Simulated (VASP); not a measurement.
Write the native input for VASP 6.6.1 that does the following.

```yaml
Task: single point
Functional: PBE
Potentials_or_basis: VASP PAW PBE potentials, release 64 (Rh_pv)
Cutoff: 520 eV
k_mesh: 18 × 18 × 10
Occupations: gaussian, width 0.15 eV
Spin: no spin polarisation
Dipole_correction: no
Further_INCAR_settings: ALGO = Fast; EDIFF = 1e-07; NBANDS = 22
```

The structure of Rh lies in POSCAR:

```
Rh
1.0
    2.6976000000      0.0000000000      0.0000000000
   -1.3488000000      2.3361901292      0.0000000000
    0.0000000000      0.0000000000      4.7359000000
Rh
2
Direct
    0.6666666667      0.3333333333      0.7500000000
    0.3333333333      0.6666666667      0.2500000000
```

This isn't the form of Rh at room conditions, which is fcc.

These files were run (other wordings do the same):

INCAR

```
SYSTEM = Rh
PREC = Accurate
ENCUT = 520
EDIFF = 1E-7
ISMEAR = 0
SIGMA = 0.15
LREAL = .False.
LASPH = .True.
NELM = 60
ALGO = Fast
ISIF = 2
LWAVE = .False.
LCHARG = .True.
GGA = PE
LELF = .True.
LVHAR = .True.
NBANDS = 22
```

KPOINTS

```
Automatic mesh
0
Gamma
  18 18 10
  0 0 0
```

Potentials or basis: VASP PAW PBE potentials, release 64 (Rh_pv).

Command:

```sh
$ cat potpaw_PBE.64/Rh_pv/POTCAR > POTCAR
$ mpirun -np 1 vasp_std > vasp.out
```

It gave:

```yaml
Pressure: -10.9 GPa
Band_gap_on_the_k_mesh: zero (bands 15 and 16 overlap by 2.33 eV)
```

Caveat: the stress differs along the axes, from -22 to -5 GPa.

Run time: 53 s on 1 thread of Intel(R) Xeon(R) 6975P-C (Granite Rapids) (shared host), peak memory 0.23 GiB.
